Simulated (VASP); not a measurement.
Here is a VASP 6.6.1 calculation.

File INCAR:

```
PREC     = Accurate       # precision mode
ENCUT    = 520            # plane-wave cutoff, eV
EDIFF    = 1E-7           # SCF threshold, eV
ISMEAR   = -1             # smearing method
SIGMA    = 0.02           # smearing width, eV
LREAL    = False          # projectors in reciprocal space
LASPH    = True           # aspherical terms in the spheres
NELM     = 60             # most SCF steps
ALGO     = Normal         # electronic algorithm
ISIF     = 2              # what is computed and relaxed
LWAVE    = False          # write WAVECAR
LCHARG   = True           # write CHGCAR
LDIPOL   = True         
IDIPOL   = 3            
DIPOL    = 0.5 0.5 0.294
GGA      = PE             # functional
LELF     = True           # ELF
LVHAR    = True         
LVACPOTAV= True         
NBANDS   = 20             # bands
```

The input KPOINTS:

```
Automatic mesh
0
Gamma
  12 12 1
```

POSCAR

```
PbSeS
1.0
    3.8236397680      0.0000000000      0.0000000000
   -1.9118198840      3.3113691740      0.0000000000
    0.0000000000      0.0000000000     30.6034323592
Pb S Se
1 1 1
Direct
    0.3333333333      0.6666666667      0.2971714100
    0.6666666667      0.3333333333      0.3505088221
    0.6666666667      0.3333333333      0.2345737479
```

Potentials or basis: VASP PAW PBE potentials, release 64 (Pb_d, S, Se).

Run with:

```bash
$ cat potpaw_PBE.64/Pb_d/POTCAR potpaw_PBE.64/S/POTCAR potpaw_PBE.64/Se/POTCAR > POTCAR
$ mpirun -np 1 vasp_std > vasp.out
```

**Question.** What does it give for the band gap on the k mesh?

**Answer.** Zero (bands 13 and 14 overlap by 0.43 eV).

**Question.** Predict the largest force.

**Answer.** 0.023 eV/Å.

Forces in eV/Å, atoms in the order of the input:
```
Pb   0.000  0.000  0.023
S    0.000  0.000 -0.003
Se   0.000  0.000 -0.020
```

Caveat: spin-orbit coupling is left out, which moves the levels of the heavy elements.

Time and hardware: the PBE single point behind this (3 atoms in its input) took 3.8 min (wall time) on one MPI rank of Intel Xeon Platinum 8488C (Sapphire Rapids). The host was shared, so the time is rough.
